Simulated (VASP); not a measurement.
# MgO2 (I4/mcm) in VASP: a series of runs

MgO2 is run at these levels: PBE; tasks: relaxation of cell and atoms, single point.

Everything below comes from runs of VASP 6.6.1. Logs are shortened: lines on timing, memory, paths and dates and some standing lists are left out, and cuts for length are marked.

### Step 1. The cell of the first run

The structure is tetragonal, space group I4/mcm (No. 140). Conventional cell: a = 4.472 Å, b = 4.472 Å, c = 5.180 Å, α = 90.00°, β = 90.00°, γ = 90.00°. Within 2.9 Å of Mg (site symmetry 422) lie 8 O at 2.21 Å and 2 Mg at 2.59 Å. Within 1.9 Å of O (site symmetry m2m) lie 1 O at 1.46 Å.

### Step 2. Relaxation of cell and atoms, PBE, target pressure 102 GPa, at which the enthalpy is minimised

Input file INCAR:

```
SYSTEM = MgO2
PREC     = Accurate       ! precision mode
ENCUT    = 600            ! plane-wave cutoff, eV
EDIFF    = 1E-7           ! SCF threshold, eV
ISMEAR   = 0              ! smearing method
SIGMA    = 0.1            ! smearing width, eV
LREAL    = .FALSE.        ! projectors in reciprocal space
LASPH    = .TRUE.         ! aspherical terms in the spheres
NELM     = 120            ! most SCF steps
ALGO     = Normal         ! electronic algorithm
ISIF     = 3              ! what is computed and relaxed
LWAVE    = .FALSE.        ! write WAVECAR
LCHARG   = .FALSE.        ! write CHGCAR
GGA      = PE             ! functional
IBRION   = 2              ! ionic algorithm
NSW      = 80             ! ionic steps
EDIFFG   = -0.05          ! ionic threshold
PSTRESS  = 1020.0       
GGA_COMPAT= .FALSE.      
NELMIN   = 4
```

Input file KPOINTS:

```
Automatic mesh
0
G
  6 6 6
  0 0 0
```

Input file POSCAR:

```
MgO2
1.0
   -2.2358364300      2.2358364300      2.5899110000
    2.2358364300     -2.2358364300      2.5899110000
    2.2358364300      2.2358364300     -2.5899110000
Mg O
2 4
Direct
    0.2500000000      0.2500000000      0.0000000000
    0.7500000000      0.7500000000      0.0000000000
    0.1151000000      0.6151000000      0.7302000000
    0.6151000000      0.8849000000      0.5000000000
    0.8849000000      0.3849000000      0.2698000000
    0.3849000000      0.1151000000      0.5000000000
```

Potentials or basis: VASP PAW PBE potentials, release 64 (Mg, O).

Launch:

```console
$ cat potpaw_PBE.64/Mg/POTCAR potpaw_PBE.64/O/POTCAR > POTCAR
$ mpirun -np 1 vasp_std > vasp.out
```

OUTCAR:

```text
SYSTEM = MgO2
   PREC = Accurate
   ENCUT = 600
   EDIFF = 1E-7
   ISMEAR = 0
   LREAL = .FALSE.
   LASPH = .TRUE.
   NELM = 120
   ISIF = 3
   GGA = PE
   IBRION = 2
   NSW = 80
   EDIFFG = -0.05
   PSTRESS = 1020.0
   NELMIN = 4

 ion  position               nearest neighbor table
   1  0.250  0.250  0.000-   5 2.21   3 2.21   4 2.21   6 2.21   6 2.21   3 2.21   4 2.21   5 2.21
                             2 2.59   2 2.59   2 3.16   2 3.16   2 3.16   2 3.16
   2  0.750  0.750  0.000-   5 2.21   3 2.21   4 2.21   6 2.21   4 2.21   6 2.21   3 2.21   5 2.21
                             1 2.59   1 2.59   1 3.16   1 3.16   1 3.16   1 3.16
   3  0.115  0.615  0.730-   5 1.46   1 2.21   1 2.21   2 2.21   2 2.21
   4  0.615  0.885  0.500-   6 1.46   2 2.21   1 2.21   2 2.21   1 2.21
   5  0.885  0.385  0.270-   3 1.46   2 2.21   1 2.21   2 2.21   1 2.21
   6  0.385  0.115  0.500-   4 1.46   1 2.21   2 2.21   1 2.21   2 2.21

  LATTYP: Found a body centered tetragonal cell.
 ALAT       =     4.4716728600
 C/A-ratio  =     1.1583633602

  Lattice vectors:

 A1 = (  -2.2358364300,   2.2358364300,   2.5899110000)
 A2 = (   2.2358364300,  -2.2358364300,   2.5899110000)
 A3 = (   2.2358364300,   2.2358364300,  -2.5899110000)

Analysis of symmetry for initial positions (statically):
=====================================================================
 Subroutine PRICEL returns:
 Original cell was already a primitive cell.

 Routine SETGRP: Setting up the symmetry group for a
 body centered tetragonal supercell.

 Subroutine GETGRP returns: Found 16 space group operations
 (whereof  8 operations were pure point group operations)
 out of a pool of 16 trial point group operations.

The static configuration has the point symmetry C_4h.
 The point group associated with its full space group is D_4h.

Analysis of symmetry for dynamics (positions and initial velocities):
=====================================================================
 Subroutine PRICEL returns:
 Original cell was already a primitive cell.

 Routine SETGRP: Setting up the symmetry group for a
 body centered tetragonal supercell.

 Subroutine GETGRP returns: Found 16 space group operations
 (whereof  8 operations were pure point group operations)
 out of a pool of 16 trial point group operations.

The dynamic configuration has the point symmetry C_4h.
 The point group associated with its full space group is D_4h.

 Subroutine INISYM returns: Found 16 space group operations
 (whereof  8 operations are pure point group operations),
 and found     1 'primitive' translations

----------------------------------------------------------------------------------------

                                     Primitive cell

  volume of cell :      51.7875

  direct lattice vectors                    reciprocal lattice vectors
    -2.235836430  2.235836430  2.589911000     0.000000000  0.223629955  0.193056827
     2.235836430 -2.235836430  2.589911000     0.223629955  0.000000000  0.193056827
     2.235836430  2.235836430 -2.589911000     0.223629955  0.223629955  0.000000000

  length of vectors
     4.087244557  4.087244557  4.087244557     0.295434079  0.295434079  0.316260515

  position of ions in fractional coordinates (direct lattice)
     0.250000000  0.250000000  0.000000000
     0.750000000  0.750000000  0.000000000
     0.115100000  0.615100000  0.730200000
     0.615100000  0.884900000  0.500000000
     0.884900000  0.384900000  0.269800000
     0.384900000  0.115100000  0.500000000

  ion indices of the primitive-cell ions
   primitive index   ion index
                 1           1
                 2           2
                 3           3
                 4           4
                 5           5
                 6           6

----------------------------------------------------------------------------------------

 KPOINTS: Automatic mesh

Automatic generation of k-mesh.
 Grid dimensions read from file:
 generate k-points for:    6    6    6

 Generating k-lattice:

  Cartesian coordinates                     Fractional coordinates (reciprocal lattice)
     0.000000000  0.037271659  0.032176138     0.166666667  0.000000000  0.000000000
     0.037271659  0.000000000  0.032176138     0.000000000  0.166666667  0.000000000
     0.037271659  0.037271659  0.000000000     0.000000000  0.000000000  0.166666667

  Length of vectors
     0.049239013  0.049239013  0.052710086

  Shift w.r.t. Gamma in fractional coordinates (k-lattice)
     0.000000000  0.000000000  0.000000000

 Subroutine IBZKPT returns following result:
 ===========================================

 Found     30 irreducible k-points:

 Following reciprocal coordinates:
            Coordinates               Weight
  0.000000  0.000000  0.000000      1.000000
  0.166667  0.000000 -0.000000      8.000000
  0.333333  0.000000  0.000000      8.000000
  0.500000 -0.000000  0.000000      4.000000
  0.166667  0.166667 -0.000000      8.000000
  0.333333  0.166667  0.000000     16.000000
[... 16 lines left out ...]
 -0.333333 -0.333333  0.166667      8.000000
 -0.166667 -0.333333  0.166667      8.000000
 [... further k-points ...]
   k-points           NKPTS =     30   k-points in BZ     NKDIM =     30   number of bands    NBANDS=     18
   number of dos      NEDOS =    301   number of ions     NIONS =      6
   total plane-waves  NPLWV =  46656
   dimension x,y,z NGX =    36 NGY =   36 NGZ =   36
   dimension x,y,z NGXF=    72 NGYF=   72 NGZF=   72
   ions per type =               2   4
   NGX,Y,Z   is equivalent  to a cutoff of  14.64, 14.64, 14.64 a.u.
   NGXF,Y,Z  is equivalent  to a cutoff of  29.29, 29.29, 29.29 a.u.
 SYSTEM =  MgO2
   PREC   = accura    normal or accurate (medium, high low for compatibility)
   ISTART =      0    job   : 0-new  1-cont  2-samecut
   ICHARG =      2    charge: 1-file 2-atom 10-const
   ISPIN  =      1    spin polarized calculation?
   LNONCOLLINEAR =      F non collinear calculations
   LSORBIT =      F    spin-orbit coupling
   LASPH  =      T    aspherical Exc in radial PAW
   ENCUT  =  600.0 eV  44.10 Ry    6.64 a.u.   8.16  8.16  8.16*2*pi/ulx,y,z
   NELM   =    120;   NELMIN=  4; NELMDL= -5     # of ELM steps
   EDIFF  = 0.1E-06   stopping-criterion for ELM
   LREAL  =      F    real-space projection
   EDIFFG = -.5E-01   stopping-criterion for IOM
   NSW    =     80    number of steps for IOM
   IBRION =      2    ionic relax: 0-MD 1-quasi-New 2-CG
   NFREE  =      1    steps in history (QN), initial steepest desc. (CG)
   ISIF   =      3    stress and relaxation
   ISYM   =      2    0-nonsym 1-usesym 2-fastsym
   POTIM  = 0.5000    time-step for ionic-motion
   TEBEG  =    0.0;   TEEND  =   0.0 temperature during run
   PSTRESS= 1020.0 pullay stress
   NELECT =      28.0000    total number of electrons
   NUPDOWN=      -1.0000    fix difference up-down
   EMIN   =  10.00;   EMAX   =-10.00  energy-range for DOS
   EFERMI =   0.00;   METHOD = LEGACY
   ISMEAR =     0;   SIGMA  =   0.10  broadening in eV -4-tet -1-fermi 0-gaus
   EFERMI_NEDOS =   21; number of points for ismear=-14 and -15
   IALGO  =     38    algorithm
   IMIX   =      4    mixing-type and parameters
     AMIX     =   0.40;   BMIX     =  1.00
     AMIX_MAG =   1.60;   BMIX_MAG =  1.00
  volume/ion in A,a.u.               =       8.63        58.25
  Fermi-wavevector in a.u.,A,eV,Ry     =   1.333683  2.520295 24.200816  1.778710
  Thomas-Fermi vector in A             =   2.462522
   LORBIT       =      0    0 simple, 1 ext, 2 COOP (PROOUT), +10 PAW based schemes
   GGA     = PE    functional components
   LHFCALC =     F    Hartree Fock is set to
   AEXX    =    0.0000 exact exchange contribution
   IVDW    =     0    specifies the selected vdW correction
   LEPSILON=     F    determine dielectric tensor
   LRPA    =     F    only Hartree local field effects (RPA)
 conjugate gradient relaxation of ions
 non-spin polarized calculation
 Gauss-broadening in eV      SIGMA  =   0.10
  energy-cutoff  :      600.00
  volume of cell :       51.79
 maximum number of plane-waves:      1740
 NGX is ok and might be reduce to    36
   NGX = 17   NGY = 17   NGZ = 17

--------------------------------------- Ionic step        1  -------------------------------------------

 number of electron      27.9999999 magnetization

 Free energy of the ion-electron system (eV)
  ---------------------------------------------------
  ext. energy  EPLUGINS =         0.00000000
  ---------------------------------------------------
  free energy    TOTEN  =       -31.57205565 eV

  energy without entropy =      -31.57205565  energy(sigma->0) =      -31.57205565

------------------------ aborting loop because EDIFF is reached ----------------------------------------

  FORCE on cell =-STRESS in cart. coord.  units (eV):
  Direction    XX          YY          ZZ          XY          YZ          ZX
  --------------------------------------------------------------------------------------
  -------------------------------------------------------------------------------------
  Total       -0.5856380     -0.5856380      5.8706656      0.0000000     -0.0000000     -0.0000000
  in kB      -18.1181967    -18.1181967    181.6239174      0.0000000     -0.0000000     -0.0000000
  external PRESSURE =    -971.5374920 kB  Pullay stress =    1020.0000000 kB
[... 29 lines left out ...]
--------------------------------------- Ionic step        2  -------------------------------------------

 number of electron      28.0000001 magnetization

 E-fermi :  20.4043     XC(G=0): -16.5561

 val. band max:       19.9854661995   @ k =   0.5000   0.5000   0.5000
 cond. band min:      26.3440605026   @ k =   0.0000   0.0000   0.0000
 fundamental gap:      6.3585943031
 Fermi energy:        20.4042622483

 k-point     1 :       0.0000    0.0000    0.0000
  band No.  band energies     occupation
      1     -16.6614      2.00000
      2     -11.1040      2.00000
      3      -1.1725      2.00000
      4      -1.1725      2.00000
      5       4.3290      2.00000
      6       4.8065      2.00000
[... 574 lines left out ...]
  energy  without entropy=      -29.1405183300  energy(sigma->0) =      -29.14051833

  enthalpy is  TOTEN    =        -3.5539607403 eV   P V=       25.5865575897

[... ionic steps 4 to 8 ...]

--------------------------------------- Ionic step        9  -------------------------------------------

 number of electron      27.9999997 magnetization

------------------------ aborting loop because EDIFF is reached ----------------------------------------
[... 79 lines left out ...]
--------------------------------------- Ionic step       11  -------------------------------------------

 number of electron      28.0000002 magnetization

 Free energy of the ion-electron system (eV)
  ---------------------------------------------------
  ext. energy  EPLUGINS =         0.00000000
  ---------------------------------------------------
  free energy    TOTEN  =       -28.15400366 eV

  energy without entropy =      -28.15400366  energy(sigma->0) =      -28.15400366

 E-fermi :   9.0614     XC(G=0): -13.0916

 val. band max:        8.6574798717   @ k =   0.5000   0.5000   0.5000
 cond. band min:      12.4106017412   @ k =  -0.3333   0.1667  -0.0000
 fundamental gap:      3.7531218696
 Fermi energy:         9.0614161676

 k-point     1 :       0.0000    0.0000    0.0000
  band No.  band energies     occupation
      1     -17.0180      2.00000
      2     -13.7533      2.00000
      3      -7.9577      2.00000
      4      -7.9577      2.00000
      5      -0.2302      2.00000
      6      -0.1569      2.00000
[... 532 lines left out ...]
  energy  without entropy=      -28.1540036635  energy(sigma->0) =      -28.15400366

  enthalpy is  TOTEN    =        -4.1105138252 eV   P V=       24.0434898384

 reached required accuracy - stopping structural energy minimisation
```

It took 7.9 min on 1 thread of Intel Xeon 8481C, shared host; peak memory 0.23 GiB.

What came out:

| Quantity | Value |
| --- | --- |
| Free energy | -28.1540 eV |
| Relaxed volume | 6.29 Å³/atom |
| Relaxed cell | a = 3.684 Å, b = 3.684 Å, c = 3.684 Å, α = 114.25°, β = 114.25°, γ = 100.28° |
| Space group after relaxing (to 0.1 Å) | I4/mcm (No. 140) |
| Energy change on relaxing (the run minimises the enthalpy) | +569.7 meV/atom |
| Ionic steps | 11 |
| Pressure after relaxing | 102.0 GPa |
| Largest force after relaxing | 0.037 eV/Å |
| Band gap on the k mesh | 3.75 eV (least direct gap 4.69 eV) |

Forces on the atoms (eV/Å):
```
Mg   0.000  0.000  0.000
Mg   0.000  0.000  0.000
O   -0.026 -0.026  0.000
O    0.026 -0.026  0.000
O    0.026  0.026  0.000
O   -0.026  0.026  0.000
```

Step by step:
```tsv
step	energy change (eV)	largest force (eV/Å)	pressure (GPa)	volume (Å³)
1	0.0000	1.1474	4.85	51.79
2	40.8768	8.6095	921.90	21.60
3	2.4315	3.8373	78.69	40.19
4	3.1050	4.1092	94.00	38.88
5	3.6782	4.3178	106.66	37.93
6	7.5333	5.0185	155.09	34.92
7	3.8134	0.1220	110.46	37.17
8	3.8030	0.1965	110.31	37.19
9	2.9345	0.1058	91.14	38.57
10	3.4148	0.0616	101.82	37.77
11	3.4181	0.0374	101.99	37.77
```

Final structure:
```
CELL_PARAMETERS angstrom
-1.99965 1.99965 2.36123
1.99965 -1.99965 2.36123
1.99965 1.99965 -2.36123
ATOMIC_POSITIONS crystal
Mg 0.25000 0.25000 0.00000
Mg 0.75000 0.75000 0.00000
O 0.12463 0.62463 0.74926
O 0.62463 0.87537 0.50000
O 0.87537 0.37537 0.25074
O 0.37537 0.12463 0.50000
```

Caveat: the cell is relaxed towards a set pressure, so the run minimises the enthalpy, not the energy; the volume moved by over 15 % at a fixed basis, so the end points are rough; the relaxation stopped at a loose force limit of 0.05 eV/Å, so its end isn't a converged minimum.

(Part 1 of 2 ends here.)
